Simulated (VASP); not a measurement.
NbSb:

```
CELL_PARAMETERS angstrom
-3.53008 -0.03330 0.03050
0.05530 -0.01523 -6.56968
-0.06661 -7.21409 -0.01679
ATOMIC_POSITIONS crystal
Nb 0.51061 0.13509 0.98801
Nb 0.48125 0.16183 0.49989
Nb 0.04057 0.83552 0.77158
Nb 0.93699 0.86316 0.22746
Sb 0.49278 0.63711 0.02470
Sb 0.48759 0.69811 0.53163
Sb 0.98573 0.35191 0.71548
Sb 0.06448 0.31727 0.24124
```

```yaml
Program: VASP 6.6.1
Task: relaxation of cell and atoms
Functional: PBE
Potentials_or_basis: VASP PAW PBE potentials, release 64 (Nb_sv, Sb)
Cutoff: 600 eV
k_mesh: 6 × 4 × 4
Occupations: gaussian, width 0.2 eV
Spin: no spin polarisation
```

At the start: pressure 5.2 GPa; volume 20.91 Å³/atom.

Question: Where does the relaxation end?

Answer: Over 20 steps the energy falls by 261.0 meV/atom and the volume is 20.93 Å³/atom (+0.1 %); space group P4/nmm (No. 129, to 0.05 Å).

The path:
```
step  energy change (eV)  largest force (eV/Å)  pressure (GPa)  volume (Å³)
   1              0.0000                3.6631            5.19       167.28
   2             -0.7968                1.1030           -9.07       183.84
   3             -1.0527                1.2621           -5.51       177.51
   4             -1.5504                1.1524            2.67       164.59
   5             -1.5531                1.1221            2.04       165.37
   6             -1.8574                0.6547            1.24       165.61
   7             -1.8990                0.7612            1.19       165.68
   8             -1.9897                0.6168           -1.86       169.50
   9             -1.9897                0.6168           -1.87       169.50
  10             -2.0435                0.4073            0.98       165.96
  11             -2.0445                0.3827            0.62       166.36
  12             -2.0743                0.1962            0.29       166.86
  13             -2.0753                0.2085            0.23       166.98
  14             -2.0833                0.1251           -0.45       167.88
  15             -2.0833                0.1225           -0.49       167.95
  16             -2.0862                0.0728            0.41       166.85
  17             -2.0867                0.0690            0.16       167.14
  18             -2.0876                0.0308            0.02       167.38
  19             -2.0876                0.0345            0.02       167.35
  20             -2.0880                0.0182           -0.03       167.47
```

Final structure:
```cif
data_structure
_symmetry_space_group_name_H-M 'P 1'
_symmetry_Int_Tables_number 1
_cell_length_a 3.5844
_cell_length_b 6.4988
_cell_length_c 7.1893
_cell_angle_alpha 90.005
_cell_angle_beta 89.991
_cell_angle_gamma 90.007
_cell_volume 167.47
loop_
_atom_site_label
_atom_site_type_symbol
_atom_site_fract_x
_atom_site_fract_y
_atom_site_fract_z
_atom_site_occupancy
Nb1 Nb 0.50023 0.13139 0.99978 1
Nb2 Nb 0.50039 0.13113 0.49973 1
Nb3 Nb 0.99989 0.86876 0.75042 1
Nb4 Nb 0.99980 0.86865 0.25021 1
Sb1 Sb 0.49977 0.66971 0.00033 1
Sb2 Sb 0.49943 0.67002 0.50020 1
Sb3 Sb 0.00022 0.33019 0.74956 1
Sb4 Sb 0.00026 0.33015 0.24977 1
```

The PBE cell relaxation behind this (8 atoms in its input) took 65 min on one MPI rank of AMD EPYC 9R45 (Zen 5). Launch command: `mpirun -np 1 vasp_std > vasp.out`. The host was shared, so the time is rough.
